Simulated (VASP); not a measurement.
Input of a VASP 6.6.1 run:

Contents of INCAR:

```
SYSTEM = AcO
PREC = Accurate
ENCUT = 520
EDIFF = 1E-6
ISMEAR = 0
SIGMA = 0.05
LREAL = .FALSE.
LASPH = .TRUE.
NELM = 100
ALGO = Normal
ISIF = 2
LWAVE = .FALSE.
LCHARG = .FALSE.
GGA = PS
NBANDS = 25
```

KPOINTS

```
Automatic mesh
0
G
  4 4 4
  0 0 0
```

The input POSCAR:

```
AcO
1.0
    4.4171545180      0.0000000000      0.0000000000
    0.0000000000      4.4171545180      0.0000000000
    0.0000000000      0.0000000000      5.5659823711
Ac O
2 2
Direct
    0.5000000000      0.0000000000      0.2368000000
    0.0000000000      0.5000000000      0.7632000000
    0.0000000000      0.0000000000      0.0000000000
    0.5000000000      0.5000000000      0.0000000000
```

Potentials or basis: VASP PAW PBE potentials, release 64 (Ac, O).

The run is started by

```console
$ cat potpaw_PBE.64/Ac/POTCAR potpaw_PBE.64/O/POTCAR > POTCAR
$ mpirun -np 1 vasp_std > vasp.out
```

Q: Predict the pressure.

A: -5.0 GPa.

Q: Estimate the band gap on the k mesh.

A: Zero (bands 17 and 18 overlap by 0.63 eV).

Q: What does it give for the largest force?

A: 3.257 eV/Å.

Stress tensor (GPa, compression positive):
```
-6.72  0.00  0.00
 0.00 -6.72  0.00
 0.00  0.00 -1.63
```

Caveat: the stress differs along the axes, from -7 to -2 GPa; the PAW data sets were made with another functional, which shifts forces and pressure a little; spin-orbit coupling is left out, which moves the levels of the heavy elements.

Time and hardware: the PBEsol single point behind this (4 atoms in its input) took 50 s on one MPI rank of Intel Xeon 6975P-C (Granite Rapids). The host was shared, so the time is rough.
